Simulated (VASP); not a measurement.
# HfTe2 in VASP: a series of runs

The runs below take HfTe2 through single point, with PBE+D3(BJ).

Program: VASP 6.6.1. These are calculated values, not measurements. Logs are shortened: lines on timing, memory, paths and dates and some standing lists are left out, and cuts for length are marked.

**1. The cell of the first run**

The cell holds a slab with vacuum, 3 atoms: a = 3.905 Å, b = 3.905 Å, c = 20.190 Å, α = 90.00°, β = 90.00°, γ = 120.00°.

**2. Single point, PBE+D3(BJ)**

Input file INCAR:

```
SYSTEM = HfTe2
PREC     = Accurate       ! precision mode
ENCUT    = 400            ! plane-wave cutoff, eV
EDIFF    = 1E-6           ! SCF threshold, eV
ISMEAR   = 0              ! smearing method
SIGMA    = 0.1            ! smearing width, eV
LREAL    = .False.        ! projectors in reciprocal space
LASPH    = .True.         ! aspherical terms in the spheres
NELM     = 120            ! most SCF steps
ALGO     = Normal         ! electronic algorithm
ISIF     = 2              ! what is computed and relaxed
LWAVE    = .False.        ! write WAVECAR
LCHARG   = .True.         ! write CHGCAR
LDIPOL   = .True.       
IDIPOL   = 3            
DIPOL    = 0.5 0.5 0.287
GGA      = PE             ! functional
IVDW     = 12             ! dispersion correction
LELF     = .True.         ! ELF
LVHAR    = .True.       
LVACPOTAV= .True.       
NBANDS   = 18             ! bands
GGA_COMPAT= .False.      
NELMDL   = -8
```

Input file KPOINTS:

```
Automatic mesh
0
Gamma
  9 9 1
  0 0 0
```

Input file POSCAR:

```
HfTe2
1.0
    3.9048266016      0.0000000000      0.0000000000
   -1.9524133008      3.3816790344      0.0000000000
    0.0000000000      0.0000000000     20.1899903394
Hf Te
1 2
Direct
    0.0000000000      0.0000000000      0.2870231769
    0.3333333333      0.6666666667      0.3759283790
    0.6666666667      0.3333333333      0.1981179749
```

Potentials or basis: VASP PAW PBE potentials, release 64 (Hf_pv, Te).

The run is started by

```bash
cat potpaw_PBE.64/Hf_pv/POTCAR potpaw_PBE.64/Te/POTCAR > POTCAR
mpirun -np 1 vasp_std > vasp.out
```

OUTCAR:

```text
SYSTEM = HfTe2
   PREC = Accurate
   ENCUT = 400
   EDIFF = 1E-6
   ISMEAR = 0
   LREAL = .False.
   LASPH = .True.
   NELM = 120
   ISIF = 2
   GGA = PE
   IVDW = 12
   NELMDL = -8
 IVDW          = 12

 ion  position               nearest neighbor table
   1  0.000  0.000  0.287-   3 2.88   3 2.88   3 2.88   2 2.88   2 2.88   2 2.88
   2  0.333  0.667  0.376-   1 2.88   1 2.88   1 2.88
   3  0.667  0.333  0.198-   1 2.88   1 2.88   1 2.88

  LATTYP: Found a hexagonal cell.
 ALAT       =     3.9048266016
 C/A-ratio  =     5.1705216132

  Lattice vectors:

 A1 = (   3.9048266016,   0.0000000000,   0.0000000000)
 A2 = (  -1.9524133008,   3.3816790344,   0.0000000000)
 A3 = (   0.0000000000,   0.0000000000,  20.1899903394)

Analysis of symmetry for initial positions (statically):
=====================================================================
 Subroutine PRICEL returns:
 Original cell was already a primitive cell.

 Routine SETGRP: Setting up the symmetry group for a
 hexagonal supercell.

 Subroutine GETGRP returns: Found 12 space group operations
 (whereof  6 operations were pure point group operations)
 out of a pool of 24 trial point group operations.

The static configuration has the point symmetry C_3v.
 The point group associated with its full space group is D_3d.

Analysis of symmetry for dynamics (positions and initial velocities):
=====================================================================
 Subroutine PRICEL returns:
 Original cell was already a primitive cell.

 Routine SETGRP: Setting up the symmetry group for a
 hexagonal supercell.

 Subroutine GETGRP returns: Found 12 space group operations
 (whereof  6 operations were pure point group operations)
 out of a pool of 24 trial point group operations.

The dynamic configuration has the point symmetry C_3v.
 The point group associated with its full space group is D_3d.

 Subroutine INISYM returns: Found 12 space group operations
 (whereof  6 operations are pure point group operations),
 and found     1 'primitive' translations

----------------------------------------------------------------------------------------

                                     Primitive cell

  volume of cell :     266.6062

  direct lattice vectors                    reciprocal lattice vectors
     3.904826602  0.000000000  0.000000000     0.256093318  0.147855546  0.000000000
    -1.952413301  3.381679034  0.000000000     0.000000000  0.295711092  0.000000000
     0.000000000  0.000000000 20.189990339     0.000000000  0.000000000  0.049529494

  length of vectors
     3.904826602  3.904826602 20.189990339     0.295711092  0.295711092  0.049529494

  position of ions in fractional coordinates (direct lattice)
     0.000000000  0.000000000  0.287023177
     0.333333333  0.666666667  0.375928379
     0.666666667  0.333333333  0.198117975

  ion indices of the primitive-cell ions
   primitive index   ion index
                 1           1
                 2           2
                 3           3

----------------------------------------------------------------------------------------

 KPOINTS: Automatic mesh

Automatic generation of k-mesh.
 Grid dimensions read from file:
 generate k-points for:    9    9    1

 Generating k-lattice:

  Cartesian coordinates                     Fractional coordinates (reciprocal lattice)
     0.028454813  0.016428394  0.000000000     0.111111111  0.000000000  0.000000000
     0.000000000  0.032856788  0.000000000     0.000000000  0.111111111  0.000000000
     0.000000000  0.000000000  0.049529494     0.000000000  0.000000000  1.000000000

  Length of vectors
     0.032856788  0.032856788  0.049529494

  Shift w.r.t. Gamma in fractional coordinates (k-lattice)
     0.000000000  0.000000000  0.000000000

 Subroutine IBZKPT returns following result:
 ===========================================

 Found     12 irreducible k-points:

 Following reciprocal coordinates:
            Coordinates               Weight
  0.000000  0.000000  0.000000      1.000000
  0.111111  0.000000  0.000000      6.000000
  0.222222  0.000000  0.000000      6.000000
  0.333333  0.000000  0.000000      6.000000
  0.444444  0.000000  0.000000      6.000000
  0.111111  0.111111  0.000000      6.000000
  0.222222  0.111111  0.000000     12.000000
  0.333333  0.111111  0.000000     12.000000
  0.444444  0.111111  0.000000      6.000000
  0.222222  0.222222  0.000000      6.000000
  0.333333  0.222222  0.000000     12.000000
  0.333333  0.333333  0.000000      2.000000
   k-points           NKPTS =     12   k-points in BZ     NKDIM =     12   number of bands    NBANDS=     18
   number of dos      NEDOS =    301   number of ions     NIONS =      3
   total plane-waves  NPLWV = 109760
   dimension x,y,z NGX =    28 NGY =   28 NGZ =  140
   dimension x,y,z NGXF=    56 NGYF=   56 NGZF=  280
   ions per type =               1   2
   NGX,Y,Z   is equivalent  to a cutoff of  11.92, 11.92, 11.53 a.u.
   NGXF,Y,Z  is equivalent  to a cutoff of  23.84, 23.84, 23.06 a.u.
 SYSTEM =  HfTe2
   PREC   = accura    normal or accurate (medium, high low for compatibility)
   ISTART =      0    job   : 0-new  1-cont  2-samecut
   ICHARG =      2    charge: 1-file 2-atom 10-const
   ISPIN  =      1    spin polarized calculation?
   LNONCOLLINEAR =      F non collinear calculations
   LSORBIT =      F    spin-orbit coupling
   LASPH  =      T    aspherical Exc in radial PAW
   ENCUT  =  400.0 eV  29.40 Ry    5.42 a.u.   6.37  6.37 32.92*2*pi/ulx,y,z
   NELM   =    120;   NELMIN=  2; NELMDL= -8     # of ELM steps
   EDIFF  = 0.1E-05   stopping-criterion for ELM
   LREAL  =      F    real-space projection
   EDIFFG = 0.1E-04   stopping-criterion for IOM
   NSW    =      0    number of steps for IOM
   IBRION =     -1    ionic relax: 0-MD 1-quasi-New 2-CG
   NFREE  =      0    steps in history (QN), initial steepest desc. (CG)
   ISIF   =      2    stress and relaxation
   ISYM   =      2    0-nonsym 1-usesym 2-fastsym
   POTIM  = 0.5000    time-step for ionic-motion
   TEBEG  =    0.0;   TEEND  =   0.0 temperature during run
   PSTRESS=    0.0 pullay stress
   NELECT =      22.0000    total number of electrons
   NUPDOWN=      -1.0000    fix difference up-down
   EMIN   =  10.00;   EMAX   =-10.00  energy-range for DOS
   EFERMI =   0.00;   METHOD = LEGACY
   ISMEAR =     0;   SIGMA  =   0.10  broadening in eV -4-tet -1-fermi 0-gaus
   EFERMI_NEDOS =   21; number of points for ismear=-14 and -15
   IALGO  =     38    algorithm
   IMIX   =      4    mixing-type and parameters
     AMIX     =   0.40;   BMIX     =  1.00
     AMIX_MAG =   1.60;   BMIX_MAG =  1.00
  volume/ion in A,a.u.               =      88.87       599.72
  Fermi-wavevector in a.u.,A,eV,Ry     =   0.712731  1.346866  6.911562  0.507985
  Thomas-Fermi vector in A             =   1.800183
   LORBIT       =      0    0 simple, 1 ext, 2 COOP (PROOUT), +10 PAW based schemes
   GGA     = PE    functional components
   LHFCALC =     F    Hartree Fock is set to
   AEXX    =    0.0000 exact exchange contribution
   IVDW    =    12    specifies the selected vdW correction
   LEPSILON=     F    determine dielectric tensor
   LRPA    =     F    only Hartree local field effects (RPA)
 non-spin polarized calculation
 Gauss-broadening in eV      SIGMA  =   0.10
  energy-cutoff  :      400.00
  volume of cell :      266.61
 maximum number of plane-waves:      4873
 NGX is ok and might be reduce to    28
   NGX = 13   NGY = 13   NGZ = 65

 dipolmoment           0.000000      0.000000      0.000021 electrons x Angstroem

 number of electron      21.9999999 magnetization

 dipolmoment           0.000000      0.000000     -0.000001 electrons x Angstroem

 Free energy of the ion-electron system (eV)
  ---------------------------------------------------
  ext. energy  EPLUGINS =         0.00000000
  ---------------------------------------------------
  free energy    TOTEN  =       -18.65140527 eV

  energy without entropy =      -18.64373711  energy(sigma->0) =      -18.64757119

 E-fermi :  -1.2955     XC(G=0):  -3.7587

 val. band max:       -1.3008356750   @ k =   0.4444   0.0000   0.0000
 cond. band min:      -1.1462091925   @ k =   0.3333   0.0000   0.0000
 fundamental gap:      0.1546264825
 Fermi energy:        -1.2955433064

 k-point     1 :       0.0000    0.0000    0.0000
  band No.  band energies     occupation
      1     -32.7638      2.00000
      2     -32.7638      2.00000
      3     -32.7593      2.00000
      4     -13.2888      2.00000
      5     -12.3059      2.00000
      6      -5.8480      2.00000
[... 10 lines left out ...]
     17       2.9454      0.00000
     18       3.1089      0.00000

 k-point     2 :       0.1111    0.0000    0.0000
  band No.  band energies     occupation
      1     -32.7731      2.00000
      2     -32.7659      2.00000
      3     -32.7572      2.00000
      4     -13.1568      2.00000
      5     -12.2543      2.00000
      6      -5.6912      2.00000
[... 10 lines left out ...]
     17       2.9463      0.00000
     18       3.3396      0.00000

 k-point     3 :       0.2222    0.0000    0.0000
  band No.  band energies     occupation
      1     -32.7966      2.00000
      2     -32.7714      2.00000
      3     -32.7520      2.00000
      4     -12.7921      2.00000
      5     -12.1152      2.00000
      6      -5.2917      2.00000
[... 10 lines left out ...]
     17       3.5545      0.00000
     18       3.8489      0.00000

 k-point     4 :       0.3333    0.0000    0.0000
  band No.  band energies     occupation
      1     -32.8230      2.00000
      2     -32.7775      2.00000
      3     -32.7461      2.00000
      4     -12.3123      2.00000
      5     -11.9294      2.00000
      6      -5.4697      2.00000
[... 123 lines left out ...]
      4     -12.0652      2.00000
      5     -11.8551      2.00000
      6      -5.3824      2.00000
[... 10 lines left out ...]
     17       3.9539      0.00000
     18       4.6217      0.00000

 k-point    11 :       0.3333    0.2222    0.0000
  band No.  band energies     occupation
      1     -32.8303      2.00000
      2     -32.8009      2.00000
      3     -32.7406      2.00000
      4     -11.7968      2.00000
      5     -11.7088      2.00000
      6      -5.7889      2.00000
[... 10 lines left out ...]
     17       3.8368      0.00000
     18       4.5089      0.00000

 k-point    12 :       0.3333    0.3333    0.0000
  band No.  band energies     occupation
      1     -32.8184      2.00000
      2     -32.8184      2.00000
      3     -32.7396      2.00000
      4     -11.6794      2.00000
      5     -11.6794      2.00000
      6      -5.5037      2.00000
[... 10 lines left out ...]
     17       3.4633      0.00000
     18       5.3557      0.00000

------------------------ aborting loop because EDIFF is reached ----------------------------------------

 Edisp (eV)   -0.91396

 E8    (eV) :    -0.4655

  FORCE on cell =-STRESS in cart. coord.  units (eV):
  Direction    XX          YY          ZZ          XY          YZ          ZX
  --------------------------------------------------------------------------------------
  -------------------------------------------------------------------------------------
  Total      -0.00059    -0.00059    -0.19496     0.00000     0.00000     0.00000
  in kB      -0.00352    -0.00352    -1.17160     0.00000     0.00000     0.00000
  external pressure =       -0.39 kB  Pullay stress =        0.00 kB

 VOLUME and BASIS-vectors are now :
 -----------------------------------------------------------------------------
  energy-cutoff  :      400.00
  volume of cell :      266.61
      direct lattice vectors                 reciprocal lattice vectors
     3.904826602  0.000000000  0.000000000     0.256093318  0.147855546  0.000000000
    -1.952413301  3.381679034  0.000000000     0.000000000  0.295711092  0.000000000
     0.000000000  0.000000000 20.189990339     0.000000000  0.000000000  0.049529494

 POSITION                                       TOTAL-FORCE (eV/Angst)
 -----------------------------------------------------------------------------------
      0.00000      0.00000      5.79500        -0.000000      0.000000     -0.000000
     -0.00000      2.25445      7.58999         0.000000      0.000000     -0.046882
      1.95241      1.12723      4.00000        -0.000000     -0.000000      0.046882
 -----------------------------------------------------------------------------------
    total drift:                               -0.000000     -0.000000     -0.000006

  FREE ENERGIE OF THE ION-ELECTRON SYSTEM (eV)
  ---------------------------------------------------
  free  energy   TOTEN  =       -19.5653629906 eV

  energy  without entropy=      -19.5576948343  energy(sigma->0) =      -19.56152891

 vacuum level on the upper side and lower side of the slab         3.444         3.444
```

Wall time 74 s (1 thread of Intel Xeon (Emerald Rapids), shared host); peak memory 0.34 GiB.

What came out:

* Free energy: -19.5654 eV
* Largest force: 0.047 eV/Å
* Band gap on the k mesh: zero (bands 11 and 12 overlap by 0.53 eV)
* Dispersion energy per atom: -0.305 eV

Forces in eV/Å, atoms in the order of the input:
```
Hf   0.000  0.000  0.000
Te   0.000  0.000 -0.047
Te   0.000  0.000  0.047
```

Caveat: spin-orbit coupling is left out, which moves the levels of the heavy elements.

[end of part 1 of 2]

The gap in the log of VASP goes by the Fermi energy; the results here count the filled bands.